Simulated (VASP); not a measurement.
# Au (Fm-3m) in VASP: single point with PBEsol+D4

Aim: the single point of Au with PBEsol+D4.

All numbers are computed with VASP 6.6.1; they aren't measurements. Logs are shortened: lines on timing, memory, paths and dates and some standing lists are left out, and cuts for length are marked.

## Step 1: The cell of the first run

The structure is cubic, space group Fm-3m (No. 225). The conventional cell has a = 4.080 Å, b = 4.080 Å, c = 4.080 Å, α = 90.00°, β = 90.00°, γ = 90.00°. Au (site symmetry m-3m) has 12 Au at 2.88 Å within 3.8 Å.

## Step 2: Single point, PBEsol+D4

INCAR reads:

```
  PREC = Accurate
  ENCUT = 500
  EDIFF = 1E-6
  ISMEAR = 0
  SIGMA = 0.1
  LREAL = False
  LASPH = True
  NELM = 120
  ALGO = Normal
  ISIF = 2
  LWAVE = False
  LCHARG = True
  GGA = PS
  IVDW = 13
  LELF = True
  LVHAR = True
  NBANDS = 12
  GGA_COMPAT = False
```

KPOINTS reads:

```
Automatic mesh
0
Gamma
  8 8 8
```

POSCAR reads:

```
Au
1.0
    0.0000000000      2.0400000000      2.0400000000
    2.0400000000      0.0000000000      2.0400000000
    2.0400000000      2.0400000000      0.0000000000
Au
1
Direct
    0.0000000000      0.0000000000      0.0000000000
```

Potentials or basis: VASP PAW PBE potentials, release 64 (Au).

Command:

```console
$ cat potpaw_PBE.64/Au/POTCAR > POTCAR
$ mpirun -np 1 vasp_std > vasp.out
```

OUTCAR:

```text
PREC = Accurate
   ENCUT = 500
   EDIFF = 1E-6
   ISMEAR = 0
   LREAL = False
   LASPH = True
   NELM = 120
   ISIF = 2
   GGA = PS
   IVDW = 13

 ion  position               nearest neighbor table
   1  0.000  0.000  0.000-

  LATTYP: Found a face centered cubic cell.
 ALAT       =     4.0800000000

  Lattice vectors:

 A1 = (   0.0000000000,   2.0400000000,   2.0400000000)
 A2 = (   2.0400000000,   0.0000000000,   2.0400000000)
 A3 = (   2.0400000000,   2.0400000000,   0.0000000000)

Analysis of symmetry for initial positions (statically):
=====================================================================
 Subroutine PRICEL returns:
 Original cell was already a primitive cell.

 Routine SETGRP: Setting up the symmetry group for a
 face centered cubic supercell.

 Subroutine GETGRP returns: Found 48 space group operations
 (whereof 48 operations were pure point group operations)
 out of a pool of 48 trial point group operations.

The static configuration has the point symmetry O_h .

Analysis of symmetry for dynamics (positions and initial velocities):
=====================================================================
 Subroutine PRICEL returns:
 Original cell was already a primitive cell.

 Routine SETGRP: Setting up the symmetry group for a
 face centered cubic supercell.

 Subroutine GETGRP returns: Found 48 space group operations
 (whereof 48 operations were pure point group operations)
 out of a pool of 48 trial point group operations.

The dynamic configuration has the point symmetry O_h .

 Subroutine INISYM returns: Found 48 space group operations
 (whereof 48 operations are pure point group operations),
 and found     1 'primitive' translations

----------------------------------------------------------------------------------------

                                     Primitive cell

  volume of cell :      16.9793

  direct lattice vectors                    reciprocal lattice vectors
     0.000000000  2.040000000  2.040000000    -0.245098039  0.245098039  0.245098039
     2.040000000  0.000000000  2.040000000     0.245098039 -0.245098039  0.245098039
     2.040000000  2.040000000  0.000000000     0.245098039  0.245098039 -0.245098039

  length of vectors
     2.884995667  2.884995667  2.884995667     0.424522257  0.424522257  0.424522257

  position of ions in fractional coordinates (direct lattice)
     0.000000000  0.000000000  0.000000000

  ion indices of the primitive-cell ions
   primitive index   ion index
                 1           1

----------------------------------------------------------------------------------------

 KPOINTS: Automatic mesh

Automatic generation of k-mesh.
 Grid dimensions read from file:
 generate k-points for:    8    8    8

 Generating k-lattice:

  Cartesian coordinates                     Fractional coordinates (reciprocal lattice)
    -0.030637255  0.030637255  0.030637255     0.125000000  0.000000000  0.000000000
     0.030637255 -0.030637255  0.030637255     0.000000000  0.125000000  0.000000000
     0.030637255  0.030637255 -0.030637255     0.000000000  0.000000000  0.125000000

  Length of vectors
     0.053065282  0.053065282  0.053065282

  Shift w.r.t. Gamma in fractional coordinates (k-lattice)
     0.000000000  0.000000000  0.000000000

 Subroutine IBZKPT returns following result:
 ===========================================

 Found     29 irreducible k-points:

 Following reciprocal coordinates:
            Coordinates               Weight
  0.000000  0.000000  0.000000      1.000000
  0.125000  0.000000  0.000000      8.000000
  0.250000  0.000000  0.000000      8.000000
  0.375000  0.000000  0.000000      8.000000
  0.500000  0.000000  0.000000      4.000000
  0.125000  0.125000  0.000000      6.000000
[... 16 lines left out ...]
  0.500000  0.250000  0.125000     48.000000
 -0.375000  0.250000  0.125000     24.000000
 [... further k-points ...]
   k-points           NKPTS =     29   k-points in BZ     NKDIM =     29   number of bands    NBANDS=     12
   number of dos      NEDOS =    301   number of ions     NIONS =      1
   total plane-waves  NPLWV =  13824
   dimension x,y,z NGX =    24 NGY =   24 NGZ =   24
   dimension x,y,z NGXF=    48 NGYF=   48 NGZF=   48
   ions per type =               1
   NGX,Y,Z   is equivalent  to a cutoff of  13.83, 13.83, 13.83 a.u.
   NGXF,Y,Z  is equivalent  to a cutoff of  27.66, 27.66, 27.66 a.u.
 SYSTEM =  unknown system
   PREC   = accura    normal or accurate (medium, high low for compatibility)
   ISTART =      0    job   : 0-new  1-cont  2-samecut
   ICHARG =      2    charge: 1-file 2-atom 10-const
   ISPIN  =      1    spin polarized calculation?
   LNONCOLLINEAR =      F non collinear calculations
   LSORBIT =      F    spin-orbit coupling
   LASPH  =      T    aspherical Exc in radial PAW
   ENCUT  =  500.0 eV  36.75 Ry    6.06 a.u.   5.26  5.26  5.26*2*pi/ulx,y,z
   NELM   =    120;   NELMIN=  2; NELMDL= -5     # of ELM steps
   EDIFF  = 0.1E-05   stopping-criterion for ELM
   LREAL  =      F    real-space projection
   EDIFFG = 0.1E-04   stopping-criterion for IOM
   NSW    =      0    number of steps for IOM
   IBRION =     -1    ionic relax: 0-MD 1-quasi-New 2-CG
   NFREE  =      0    steps in history (QN), initial steepest desc. (CG)
   ISIF   =      2    stress and relaxation
   ISYM   =      2    0-nonsym 1-usesym 2-fastsym
   POTIM  = 0.5000    time-step for ionic-motion
   TEBEG  =    0.0;   TEEND  =   0.0 temperature during run
   PSTRESS=    0.0 pullay stress
   NELECT =      11.0000    total number of electrons
   NUPDOWN=      -1.0000    fix difference up-down
   EMIN   =  10.00;   EMAX   =-10.00  energy-range for DOS
   EFERMI =   0.00;   METHOD = LEGACY
   ISMEAR =     0;   SIGMA  =   0.10  broadening in eV -4-tet -1-fermi 0-gaus
   EFERMI_NEDOS =   21; number of points for ismear=-14 and -15
   IALGO  =     38    algorithm
   IMIX   =      4    mixing-type and parameters
     AMIX     =   0.40;   BMIX     =  1.00
     AMIX_MAG =   1.60;   BMIX_MAG =  1.00
  volume/ion in A,a.u.               =      16.98       114.58
  Fermi-wavevector in a.u.,A,eV,Ry     =   1.416551  2.676893 27.301680  2.006617
  Thomas-Fermi vector in A             =   2.537874
   LORBIT       =      0    0 simple, 1 ext, 2 COOP (PROOUT), +10 PAW based schemes
   GGA     = PS    functional components
   LHFCALC =     F    Hartree Fock is set to
   AEXX    =    0.0000 exact exchange contribution
   IVDW    =    13    specifies the selected vdW correction
   LEPSILON=     F    determine dielectric tensor
   LRPA    =     F    only Hartree local field effects (RPA)
 non-spin polarized calculation
 Gauss-broadening in eV      SIGMA  =   0.10
  energy-cutoff  :      500.00
  volume of cell :       16.98
 maximum number of plane-waves:       445
 NGX is ok and might be reduce to    24

 number of electron      11.0000000 magnetization

 Free energy of the ion-electron system (eV)
  ---------------------------------------------------
  ext. energy  EPLUGINS =         0.00000000
  ---------------------------------------------------
  free energy    TOTEN  =        -3.88533718 eV

  energy without entropy =       -3.88217692  energy(sigma->0) =       -3.88375705

 E-fermi :   9.2852     XC(G=0): -12.9048

 val. band max:        9.2112909973   @ k =   0.5000   0.2500   0.1250
 cond. band min:       9.4699033351   @ k =   0.5000   0.3750   0.1250
 fundamental gap:      0.2586123378
 Fermi energy:         9.2852401973

 k-point     1 :       0.0000    0.0000    0.0000
  band No.  band energies     occupation
      1      -0.6195      2.00000
      2       4.6492      2.00000
      3       4.6492      2.00000
      4       4.6492      2.00000
      5       6.1905      2.00000
      6       6.1905      2.00000
      7      23.8338      0.00000
      8      27.8510      0.00000
      9      27.8510      0.00000
     10      27.8510      0.00000
     11      32.7276      0.00000
     12      37.4363      0.00000

 k-point     2 :       0.1250    0.0000    0.0000
  band No.  band energies     occupation
      1      -0.0860      2.00000
      2       4.4931      2.00000
      3       4.8151      2.00000
      4       4.8151      2.00000
      5       6.1305      2.00000
      6       6.1305      2.00000
      7      24.2975      0.00000
      8      25.2854      0.00000
      9      28.4714      0.00000
     10      28.4714      0.00000
     11      32.7723      0.00000
     12      35.0755      0.00000

 k-point     3 :       0.2500    0.0000    0.0000
  band No.  band energies     occupation
      1       1.1939      2.00000
      2       4.4979      2.00000
      3       4.9325      2.00000
      4       4.9325      2.00000
      5       6.3536      2.00000
      6       6.3536      2.00000
      7      20.4997      0.00000
      8      24.9119      0.00000
      9      29.3020      0.00000
     10      29.3020      0.00000
     11      31.0861      0.00000
     12      32.3740      0.00000

 k-point     4 :       0.3750    0.0000    0.0000
  band No.  band energies     occupation
      1       1.9258      2.00000
      2       4.7294      2.00000
      3       4.7294      2.00000
      4       6.1180      2.00000
      5       7.0366      2.00000
      6       7.0366      2.00000
      7      15.6039      0.00000
      8      23.8003      0.00000
      9      27.4907      0.00000
     10      27.4907      0.00000
     11      33.3756      0.00000
     12      33.3757      0.00000

 k-point     5 :       0.5000    0.0000    0.0000
  band No.  band energies     occupation
      1       1.9772      2.00000
      2       4.6135      2.00000
      3       4.6135      2.00000
      4       7.4020      2.00000
      5       7.4020      2.00000
      6       8.2968      2.00000
      7      12.4192      0.00000
      8      23.2746      0.00000
      9      26.4595      0.00000
     10      26.4595      0.00000
     11      34.2844      0.00000
     12      34.2844      0.00000
[... 228 lines left out ...]
      1       2.2386      2.00000
      2       2.5635      2.00000
      3       7.3610      2.00000
      4       7.7259      2.00000
      5       7.7259      2.00000
      6      10.2850      0.00000
      7      15.1178      0.00000
      8      19.3047      0.00000
      9      19.3047      0.00000
     10      26.5466      0.00000
     11      29.1833      0.00000
     12      36.8473      0.00000

 k-point    22 :       0.3750    0.2500    0.1250
  band No.  band energies     occupation
      1       2.3169      2.00000
      2       3.7197      2.00000
      3       4.6876      2.00000
      4       5.8923      2.00000
      5       5.9854      2.00000
      6       7.4782      2.00000
      7      20.6359      0.00000
      8      22.4017      0.00000
      9      25.5337      0.00000
     10      28.2998      0.00000
     11      30.2427      0.00000
     12      33.4714      0.00000

 k-point    23 :       0.5000    0.2500    0.1250
  band No.  band energies     occupation
      1       2.9998      2.00000
      2       4.1473      2.00000
      3       4.3421      2.00000
      4       5.6979      2.00000
      5       6.8993      2.00000
      6       9.2113      1.70435
      7      16.3293      0.00000
      8      21.2706      0.00000
      9      23.6491      0.00000
     10      27.8462      0.00000
     11      31.7975      0.00000
     12      35.5248      0.00000

 k-point    24 :      -0.3750    0.2500    0.1250
  band No.  band energies     occupation
      1       3.0067      2.00000
      2       3.9671      2.00000
      3       5.0702      2.00000
      4       5.4926      2.00000
      5       7.2592      2.00000
      6      11.9578      0.00000
      7      12.3998      0.00000
      8      21.5137      0.00000
      9      22.4545      0.00000
     10      27.0005      0.00000
     11      33.2250      0.00000
     12      36.2337      0.00000

 [... further k-points ...]

------------------------ aborting loop because EDIFF is reached ----------------------------------------

  DFT-D4 for vdW energy calculation

  Edisp (eV):   -0.39763

  FORCE on cell =-STRESS in cart. coord.  units (eV):
  Direction    XX          YY          ZZ          XY          YZ          ZX
  --------------------------------------------------------------------------------------
  -------------------------------------------------------------------------------------
  Total      -0.25126    -0.25126    -0.25126     0.00000     0.00000    -0.00000
  in kB     -23.70939   -23.70939   -23.70939     0.00000     0.00000    -0.00000
  external pressure =      -23.71 kB  Pullay stress =        0.00 kB

 VOLUME and BASIS-vectors are now :
 -----------------------------------------------------------------------------
  energy-cutoff  :      500.00
  volume of cell :       16.98
      direct lattice vectors                 reciprocal lattice vectors
     0.000000000  2.040000000  2.040000000    -0.245098039  0.245098039  0.245098039
     2.040000000  0.000000000  2.040000000     0.245098039 -0.245098039  0.245098039
     2.040000000  2.040000000  0.000000000     0.245098039  0.245098039 -0.245098039

 POSITION                                       TOTAL-FORCE (eV/Angst)
 -----------------------------------------------------------------------------------
      0.00000      0.00000      0.00000        -0.000000      0.000000      0.000000
 -----------------------------------------------------------------------------------
    total drift:                               -0.000000      0.000000     -0.000000

  FREE ENERGIE OF THE ION-ELECTRON SYSTEM (eV)
  ---------------------------------------------------
  free  energy   TOTEN  =        -4.2829677264 eV

  energy  without entropy=       -4.2798074701  energy(sigma->0) =       -4.28138760
```

Wall time 8 s (1 thread of Intel Xeon 8481C, shared host); peak memory 0.14 GiB.

Results:

```
Free energy                : -4.2830 eV
Pressure                   : -2.4 GPa
Band gap on the k mesh     : zero (an odd number of electrons rules out a gap without spin polarisation)
Dispersion energy per atom : -0.398 eV
```

Caveat: the PAW data sets were made with another functional, which shifts forces and pressure a little; spin-orbit coupling is left out, which moves the levels of the heavy elements.

The gap in the log of VASP goes by the Fermi energy; the results here count the filled bands.